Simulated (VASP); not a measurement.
# Na16H (a cell with a defect) in VASP: relaxation of the atoms with PBEsol

Aim: the relaxation of the atoms of Na16H (a cell with a defect) with PBEsol.

Everything below comes from runs of VASP 6.6.1. Logs are shortened: lines on timing, memory, paths and dates and some standing lists are left out, and cuts for length are marked.

**1. The cell of the first run**

The cell holds a defect, 17 atoms: a = 8.460 Å, b = 8.460 Å, c = 8.460 Å, α = 90.00°, β = 90.00°, γ = 90.00°.

**2. Relaxation of the atoms, PBEsol**

Contents of INCAR:

```
SYSTEM = Na16H
ALGO = Normal
EDIFF = 1E-7
EDIFFG = -0.08
ENCUT = 520
GGA = PS
IBRION = 2
ISIF = 2
ISMEAR = -1
KPAR = 2
LASPH = .True.
LCHARG = .False.
LREAL = Auto
LWAVE = .False.
NELM = 100
NSW = 45
PREC = Accurate
SIGMA = 0.15
```

Contents of KPOINTS:

```
k-points
0
Gamma
  2 2 2
  0 0 0
```

Contents of POSCAR:

```
Na16H
1.0
    8.4600000000      0.0000000000      0.0000000000
    0.0000000000      8.4600000000      0.0000000000
    0.0000000000      0.0000000000      8.4600000000
Na H
16 1
Direct
    0.0000000000      0.0000000000      0.0000000000
    0.5000000000      0.0000000000      0.0000000000
    0.0000000000      0.5000000000      0.0000000000
    0.0000000000      0.0000000000      0.5000000000
    0.2500000000      0.2500000000      0.2500000000
    0.5000000000      0.5000000000      0.0000000000
    0.5000000000      0.0000000000      0.5000000000
    0.7500000000      0.2500000000      0.2500000000
    0.0000000000      0.5000000000      0.5000000000
    0.2500000000      0.7500000000      0.2500000000
    0.2500000000      0.2500000000      0.7500000000
    0.5000000000      0.5000000000      0.5000000000
    0.7500000000      0.7500000000      0.2500000000
    0.7500000000      0.2500000000      0.7500000000
    0.2500000000      0.7500000000      0.7500000000
    0.7500000000      0.7500000000      0.7500000000
    0.1091769000      0.7499358000     -0.0022673000
```

Potentials or basis: VASP PAW PBE potentials, release 64 (Na_pv, H).

The run is started by

```
$ cat potpaw_PBE.64/Na_pv/POTCAR potpaw_PBE.64/H/POTCAR > POTCAR
$ mpirun -np 4 vasp_std > vasp.out
```

OUTCAR:

```text
SYSTEM = Na16H
   EDIFF = 1E-7
   EDIFFG = -0.08
   ENCUT = 520
   GGA = PS
   IBRION = 2
   ISIF = 2
   ISMEAR = -1
   LASPH = .True.
   LREAL = Auto
   NELM = 100
   NSW = 45
   PREC = Accurate

 ion  position               nearest neighbor table
   1  0.000  0.000  0.000-
   2  0.500  0.000  0.000-
   3  0.000  0.500  0.000-
   4  0.000  0.000  0.500-
   5  0.250  0.250  0.250-
   6  0.500  0.500  0.000-
[... 9 lines left out ...]
  16  0.750  0.750  0.750-
  17  0.109  0.750  0.998-

  LATTYP: Found a simple cubic cell.
 ALAT       =     8.4600000000

  Lattice vectors:

 A1 = (   8.4600000000,   0.0000000000,   0.0000000000)
 A2 = (   0.0000000000,   8.4600000000,   0.0000000000)
 A3 = (   0.0000000000,   0.0000000000,   8.4600000000)

Analysis of symmetry for initial positions (statically):
=====================================================================
 Subroutine PRICEL returns:
 Original cell was already a primitive cell.

 Routine SETGRP: Setting up the symmetry group for a
 simple cubic supercell.

 Subroutine GETGRP returns: Found  1 space group operations
 (whereof  1 operations were pure point group operations)
 out of a pool of 48 trial point group operations.

The static configuration has the point symmetry C_1 .

Analysis of symmetry for dynamics (positions and initial velocities):
=====================================================================
 Subroutine PRICEL returns:
 Original cell was already a primitive cell.

 Routine SETGRP: Setting up the symmetry group for a
 simple cubic supercell.

 Subroutine GETGRP returns: Found  1 space group operations
 (whereof  1 operations were pure point group operations)
 out of a pool of 48 trial point group operations.

The dynamic configuration has the point symmetry C_1 .

 Subroutine INISYM returns: Found  1 space group operations
 (whereof  1 operations are pure point group operations),
 and found     1 'primitive' translations

----------------------------------------------------------------------------------------

                                     Primitive cell

  volume of cell :     605.4957

  direct lattice vectors                    reciprocal lattice vectors
     8.460000000  0.000000000  0.000000000     0.118203310  0.000000000  0.000000000
     0.000000000  8.460000000  0.000000000     0.000000000  0.118203310  0.000000000
     0.000000000  0.000000000  8.460000000     0.000000000  0.000000000  0.118203310

  length of vectors
     8.460000000  8.460000000  8.460000000     0.118203310  0.118203310  0.118203310

  position of ions in fractional coordinates (direct lattice)
     0.000000000  0.000000000  0.000000000
     0.500000000  0.000000000  0.000000000
     0.000000000  0.500000000  0.000000000
     0.000000000  0.000000000  0.500000000
     0.250000000  0.250000000  0.250000000
     0.500000000  0.500000000  0.000000000
[... 9 lines left out ...]
     0.750000000  0.750000000  0.750000000
     0.109176900  0.749935800  0.997732700

  ion indices of the primitive-cell ions
   primitive index   ion index
                 1           1
                 2           2
                 3           3
                 4           4
                 5           5
                 6           6
[... 9 lines left out ...]
                16          16
                17          17

----------------------------------------------------------------------------------------

 KPOINTS: k-points

Automatic generation of k-mesh.
 Grid dimensions read from file:
 generate k-points for:    2    2    2

 Generating k-lattice:

  Cartesian coordinates                     Fractional coordinates (reciprocal lattice)
     0.059101655  0.000000000  0.000000000     0.500000000  0.000000000  0.000000000
     0.000000000  0.059101655  0.000000000     0.000000000  0.500000000  0.000000000
     0.000000000  0.000000000  0.059101655     0.000000000  0.000000000  0.500000000

  Length of vectors
     0.059101655  0.059101655  0.059101655

  Shift w.r.t. Gamma in fractional coordinates (k-lattice)
     0.000000000  0.000000000  0.000000000

 Subroutine IBZKPT returns following result:
 ===========================================

 Found      8 irreducible k-points:

 Following reciprocal coordinates:
            Coordinates               Weight
  0.000000  0.000000  0.000000      1.000000
  0.500000  0.000000  0.000000      1.000000
  0.000000  0.500000  0.000000      1.000000
  0.000000  0.000000  0.500000      1.000000
  0.500000  0.500000  0.000000      1.000000
  0.000000  0.500000  0.500000      1.000000
  0.500000  0.000000  0.500000      1.000000
  0.500000  0.500000  0.500000      1.000000
   k-points           NKPTS =      8   k-points in BZ     NKDIM =      8   number of bands    NBANDS=     68
   number of dos      NEDOS =    301   number of ions     NIONS =     17
   total plane-waves  NPLWV = 262144
   dimension x,y,z NGX =    64 NGY =   64 NGZ =   64
   dimension x,y,z NGXF=   128 NGYF=  128 NGZF=  128
   ions per type =              16   1
   NGX,Y,Z   is equivalent  to a cutoff of  12.58, 12.58, 12.58 a.u.
   NGXF,Y,Z  is equivalent  to a cutoff of  25.15, 25.15, 25.15 a.u.
 SYSTEM =  Na16H
   PREC   = accura    normal or accurate (medium, high low for compatibility)
   ISTART =      0    job   : 0-new  1-cont  2-samecut
   ICHARG =      2    charge: 1-file 2-atom 10-const
   ISPIN  =      1    spin polarized calculation?
   LNONCOLLINEAR =      F non collinear calculations
   LSORBIT =      F    spin-orbit coupling
   LASPH  =      T    aspherical Exc in radial PAW
   ENCUT  =  520.0 eV  38.22 Ry    6.18 a.u.  15.73 15.73 15.73*2*pi/ulx,y,z
   NELM   =    100;   NELMIN=  2; NELMDL= -5     # of ELM steps
   EDIFF  = 0.1E-06   stopping-criterion for ELM
   LREAL  =      T    real-space projection
   EDIFFG = -.8E-01   stopping-criterion for IOM
   NSW    =     45    number of steps for IOM
   IBRION =      2    ionic relax: 0-MD 1-quasi-New 2-CG
   NFREE  =      1    steps in history (QN), initial steepest desc. (CG)
   ISIF   =      2    stress and relaxation
   ISYM   =      2    0-nonsym 1-usesym 2-fastsym
   POTIM  = 0.5000    time-step for ionic-motion
   TEBEG  =    0.0;   TEEND  =   0.0 temperature during run
   PSTRESS=    0.0 pullay stress
   NELECT =     113.0000    total number of electrons
   NUPDOWN=      -1.0000    fix difference up-down
   EMIN   =  10.00;   EMAX   =-10.00  energy-range for DOS
   EFERMI =   0.00;   METHOD = LEGACY
   ISMEAR =    -1;   SIGMA  =   0.15  broadening in eV -4-tet -1-fermi 0-gaus
   EFERMI_NEDOS =   21; number of points for ismear=-14 and -15
   IALGO  =     38    algorithm
   IMIX   =      4    mixing-type and parameters
     AMIX     =   0.40;   BMIX     =  1.00
     AMIX_MAG =   1.60;   BMIX_MAG =  1.00
  volume/ion in A,a.u.               =      35.62       240.36
  Fermi-wavevector in a.u.,A,eV,Ry     =   0.935543  1.767921 11.908383  0.875241
  Thomas-Fermi vector in A             =   2.062462
   LORBIT       =      0    0 simple, 1 ext, 2 COOP (PROOUT), +10 PAW based schemes
   GGA     = PS    functional components
   LHFCALC =     F    Hartree Fock is set to
   AEXX    =    0.0000 exact exchange contribution
   IVDW    =     0    specifies the selected vdW correction
   LEPSILON=     F    determine dielectric tensor
   LRPA    =     F    only Hartree local field effects (RPA)
 conjugate gradient relaxation of ions
 non-spin polarized calculation
  energy-cutoff  :      520.00
  volume of cell :      605.50
 maximum number of plane-waves:     16384
 NGX is ok and might be reduce to    64

--------------------------------------- Ionic step        1  -------------------------------------------

 number of electron     112.9999963 magnetization

 Free energy of the ion-electron system (eV)
  ---------------------------------------------------
  ext. energy  EPLUGINS =         0.00000000
  ---------------------------------------------------
  free energy    TOTEN  =       -25.67383692 eV

  energy without entropy =      -24.93470480  energy(sigma->0) =      -25.30427086

------------------------ aborting loop because EDIFF is reached ----------------------------------------

  FORCE on cell =-STRESS in cart. coord.  units (eV):
  Direction    XX          YY          ZZ          XY          YZ          ZX
  --------------------------------------------------------------------------------------
  -------------------------------------------------------------------------------------
  Total       -1.1995101     -1.0829092     -1.3382045      0.0005812     -0.0000090     -0.0132620
  in kB       -3.1739743     -2.8654414     -3.5409678      0.0015378     -0.0000237     -0.0350919
  external PRESSURE =      -3.1934611 kB  Pullay stress =       0.0000000 kB

 VOLUME and BASIS-vectors are now :
 -----------------------------------------------------------------------------
  energy-cutoff  :      520.00
  volume of cell :      605.50
      direct lattice vectors                 reciprocal lattice vectors
     8.460000000  0.000000000  0.000000000     0.118203310  0.000000000  0.000000000
     0.000000000  8.460000000  0.000000000     0.000000000  0.118203310  0.000000000
     0.000000000  0.000000000  8.460000000     0.000000000  0.000000000  0.118203310

 POSITION                                       TOTAL-FORCE (eV/Angst)
 -----------------------------------------------------------------------------------
      0.00000      0.00000      0.00000         0.051309     -0.080544     -0.001202
      4.23000      0.00000      0.00000         0.027705      0.002573      0.000196
      0.00000      4.23000      0.00000         0.051055      0.079934     -0.001197
      0.00000      0.00000      4.23000        -0.010353      0.004623     -0.001121
      2.11500      2.11500      2.11500         0.011391     -0.000030      0.004763
      4.23000      4.23000      0.00000         0.027681     -0.002547      0.000197
[... 9 lines left out ...]
      6.34500      6.34500      6.34500        -0.015449      0.000004      0.004901
      0.92364      6.34446      8.44082         0.053006      0.000755      0.012186
 -----------------------------------------------------------------------------------
    total drift:                               -0.000054     -0.000010     -0.000127
[... 81 lines left out ...]
 POSITION                                       TOTAL-FORCE (eV/Angst)
 -----------------------------------------------------------------------------------
      0.00990      8.44446      8.45977         0.035278     -0.054467     -0.000983
      4.23535      0.00050      0.00004         0.027297      0.004276      0.000065
      0.00985      4.24542      8.45977         0.035144      0.054130     -0.000993
      8.45800      0.00089      4.22978        -0.007881      0.001045     -0.000952
      2.11720      2.11499      2.11592         0.008794     -0.000024      0.000486
      4.23534      4.22951      0.00004         0.027287     -0.004264      0.000066
[... 9 lines left out ...]
      6.34202      6.34500      6.34595        -0.017380     -0.000003      0.002064
      0.93387      6.34460      8.44317         0.048832      0.000497      0.012352
 -----------------------------------------------------------------------------------
    total drift:                               -0.000004     -0.000014      0.000018

  FREE ENERGIE OF THE ION-ELECTRON SYSTEM (eV)
  ---------------------------------------------------
  free  energy   TOTEN  =       -25.6863901327 eV

  energy  without entropy=      -24.9457096733  energy(sigma->0) =      -25.31604990

--------------------------------------- Ionic step        4  -------------------------------------------

 number of electron     112.9999975 magnetization

 Free energy of the ion-electron system (eV)
  ---------------------------------------------------
  ext. energy  EPLUGINS =         0.00000000
  ---------------------------------------------------
  free energy    TOTEN  =       -25.69813836 eV

  energy without entropy =      -24.95524135  energy(sigma->0) =      -25.32668986

 E-fermi :   0.1152     XC(G=0):  -6.4752

 val. band max:       -0.0121752854   @ k =   0.0000   0.0000   0.0000
 cond. band min:       0.1630002067   @ k =   0.0000   0.5000   0.5000
 fundamental gap:      0.1751754921
 Fermi energy:         0.1151626175

 k-point     1 :       0.0000    0.0000    0.0000
  band No.  band energies     occupation
      1     -24.6164      2.00000
      2     -24.6132      2.00000
      3     -24.6072      2.00000
      4     -24.6055      2.00000
      5     -24.6042      2.00000
      6     -24.6021      2.00000
[... 579 lines left out ...]
 POSITION                                       TOTAL-FORCE (eV/Angst)
 -----------------------------------------------------------------------------------
      0.02475      8.42114      8.45942         0.008372     -0.012159     -0.000669
      4.24337      0.00124      0.00009         0.026352      0.006724     -0.000104
      0.02463      4.26856      8.45942         0.008460      0.012351     -0.000663
      8.45501      0.00223      4.22946        -0.004031     -0.004561     -0.000648
      2.12050      2.11499      2.11730         0.004605     -0.000016     -0.006082
      4.24335      4.22877      0.00009         0.026350     -0.006737     -0.000103
[... 9 lines left out ...]
      6.33755      6.34500      6.34736        -0.019915     -0.000016     -0.002127
      0.94921      6.34482      8.44670         0.037547      0.000040      0.011165
 -----------------------------------------------------------------------------------
    total drift:                                0.001240      0.000025     -0.000094

  FREE ENERGIE OF THE ION-ELECTRON SYSTEM (eV)
  ---------------------------------------------------
  free  energy   TOTEN  =       -25.6981383555 eV

  energy  without entropy=      -24.9552413547  energy(sigma->0) =      -25.32668986

 reached required accuracy - stopping structural energy minimisation
```

It took 3.8 min on 4 MPI ranks of AMD EPYC 9R45 (Zen 5), shared host; peak memory 0.43 GiB.

Results:

| Quantity | Value |
| --- | --- |
| Free energy | -25.6981 eV |
| Energy gained by relaxing | 1.4 meV/atom |
| Ionic steps | 4 |
| Pressure after relaxing | -0.3 GPa |
| Largest force after relaxing | 0.059 eV/Å |
| Band gap on the k mesh | zero (an odd number of electrons rules out a gap without spin polarisation) |

Forces in eV/Å, atoms in the order of the input:
```
Na   0.008 -0.012 -0.001
Na   0.026  0.007  0.000
Na   0.008  0.012 -0.001
Na  -0.004 -0.005 -0.001
Na   0.005  0.000 -0.006
Na   0.026 -0.007  0.000
Na  -0.019 -0.008  0.000
Na   0.015  0.000 -0.003
Na  -0.004  0.005 -0.001
Na  -0.032  0.000 -0.050
Na   0.005  0.000  0.006
Na  -0.019  0.008  0.000
Na  -0.020  0.000  0.002
Na   0.015  0.000  0.002
Na  -0.028  0.000  0.043
Na  -0.020  0.000 -0.002
H    0.038  0.000  0.011
```

The path:
```
step  energy change (eV)  largest force (eV/Å)  pressure (GPa)
   1              0.0000                0.1625           -0.32
   2             -0.0035                0.1532           -0.32
   3             -0.0126                0.1248           -0.30
   4             -0.0243                0.0590           -0.28
```

Final structure:
```xyz
17
Lattice="8.4600 0.0000 0.0000 0.0000 8.4600 0.0000 0.0000 0.0000 8.4600" Properties=species:S:1:pos:R:3 pbc="T T T"
Na    0.0248    8.4211    8.4594
Na    4.2434    0.0012    0.0001
Na    0.0246    4.2686    8.4594
Na    8.4550    0.0022    4.2295
Na    2.1205    2.1150    2.1173
Na    4.2434    4.2288    0.0001
Na    4.2283    0.0049    4.2300
Na    6.3463    2.1150    2.1193
Na    8.4550    4.2278    4.2295
Na    2.0710    6.3450    2.0501
Na    2.1204    2.1150    6.3426
Na    4.2283    4.2250    4.2300
Na    6.3369    6.3450    2.1134
Na    6.3463    2.1150    6.3405
Na    2.0728    6.3450    6.4057
Na    6.3375    6.3450    6.3474
H     0.9492    6.3448    8.4467
```

Levels at points of the mesh, in eV from the Fermi level:
```
           k point  band 53  band 54  band 55  band 56  band 57  band 58  band 59  band 60
(0.00, 0.00, 0.00)    -0.96    -0.96    -0.93    -0.13     0.87     0.88     0.88     0.89
(0.50, 0.00, 0.00)    -0.45    -0.45    -0.44    -0.44    -0.43    -0.41     0.54     1.37
(0.00, 0.50, 0.00)    -0.45    -0.45    -0.44    -0.44    -0.43    -0.42     0.59     1.36
(0.00, 0.00, 0.50)    -0.45    -0.45    -0.44    -0.44    -0.43    -0.41     0.57     1.36
(0.50, 0.50, 0.00)    -1.15     0.05     0.07     0.07     0.07     0.07     0.08     0.08
(0.00, 0.50, 0.50)    -1.17     0.05     0.07     0.07     0.07     0.08     0.08     0.09
(0.50, 0.00, 0.50)    -1.16     0.05     0.06     0.07     0.07     0.07     0.08     0.09
(0.50, 0.50, 0.50)    -1.49    -1.48    -1.47    -1.45     0.22     2.29     2.32     2.32
```

Caveat: the k points lie up to 0.37 Å⁻¹ apart, too coarse for converged energies and pressures of a metal; the PAW data sets were made with another functional, which shifts forces and pressure a little; the relaxation stopped at a loose force limit of 0.08 eV/Å, so its end isn't a converged minimum.

The gap in the log of VASP goes by the Fermi energy; the results here count the filled bands.